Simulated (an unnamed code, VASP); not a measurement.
# Bi2Te3: VASP beside the unnamed code

INCAR

```
SYSTEM = Bi2Te3
PREC = Accurate
ENCUT = 520
EDIFF = 1E-6
ISMEAR = 0
SIGMA = 0.02
LREAL = .FALSE.
LASPH = .TRUE.
NELM = 60
ALGO = Normal
ISIF = 2
LWAVE = .FALSE.
LCHARG = .FALSE.
LDIPOL = .TRUE.
IDIPOL = 3
DIPOL = 0.5 0.5 0.500
GGA = PE
IVDW = 12
IBRION = 2
NSW = 60
EDIFFG = -0.01
KPAR = 4
```

Contents of KPOINTS:

```
Automatic mesh
0
G
  6 6 1
  0 0 0
```

POSCAR

```
Bi2Te3
1.0
    4.5237281585      0.0000000000      0.0000000000
   -2.2618640793      3.9176635050      0.0000000000
    0.0000000000      0.0000000000     41.0301608556
Te Bi
3 2
Direct
    0.0000000000      0.0000000000      0.4076965287
    0.6666666667      0.3333333333      0.5000000000
    0.3333333333      0.6666666667      0.5923034713
    0.3333333333      0.6666666667      0.4501853782
    0.0000000000      0.0000000000      0.5498146218
```

Input for the unnamed code:

```yaml
crystal:
  lattice:
    - [4.5237281585, 0.0, 0.0]
    - [-2.2618640793, 3.917663505, 0.0]
    - [0.0, 0.0, 41.0301608556]
  atoms:
    - { symbol: Te, position: [0.0, 0.0, 0.4076965287] }
    - { symbol: Bi, position: [0.3333333333, 0.6666666667, 0.4501853782] }
    - { symbol: Te, position: [0.6666666667, 0.3333333333, 0.5] }
    - { symbol: Bi, position: [0.0, 0.0, 0.5498146218] }
    - { symbol: Te, position: [0.3333333333, 0.6666666667, 0.5923034713] }
  periodic: [true, true, false]
basis:
  ecutwfc: 420
kpoints:
  mp_grid: { grid: [6, 6, 1] }
  band_path:
    path:
      - [0, 0, 0]
      - [0.5, 0, 0]
      - [0.3333333333333, 0.3333333333333, 0]
      - [0, 0, 0]
    npoints: 8
hamiltonian:
  xc: pbe
  dispersion: d3bj
scf:
  occupations: { method: gaussian, width: 0.02 }
output:
  forces: true
  stress: true
  eigenvalues: true
  write_density: true
  write_potential: true
  elf: true
  volumetric_format: npy
relax:
  adjacent_minimum: "off"
  f_tol: 0.01
  max_steps: 40
```

Change from the starting cell: biaxial strain +0.040, atoms relaxed.

Alike in both runs: task relaxation of the atoms; functional PBE; dispersion D3(BJ); k mesh 6 × 6 × 1; occupations gaussian, width 0.02 eV; no spin polarisation.

```csv
,VASP,unnamed code
version,VASP 6.6.1,unnamed code
potentials or method,"VASP PAW PBE potentials, release 64 (Te, Bi_d)","scalar-relativistic, plane waves, PAW"
plane-wave cutoff (eV),520,420
valence electrons in the cell,48,78
```

VASP gave:

* gap on the k mesh at the Fermi level, each at its own relaxed structure (eV): 0.73

Question: Which values does the unnamed code return?

Answer: gap on the k mesh at the Fermi level, each at its own relaxed structure (eV): 0.74.

VASP's potentials hold 48 valence electrons a cell and the unnamed code's 78, so a difference there can come from the potentials and not from the codes. The unnamed code's warnings: stress scf threshold loose.

Neither program's run includes spin-orbit coupling.

How long it took:

- unnamed code: 23 s of wall time on 4 threads of an Arm Neoverse V2, started by `dft run input.yaml --threads 4 --pin off --max-ram 10240MiB --backend cpu --events-out ev --progress --plain --runs-dir out`.

Each run was timed once on a host shared with other jobs, which can slow it. The unnamed code's time covers its whole relaxation, of 4 steps. The unnamed code was a development build. These times show the scale of the cost.
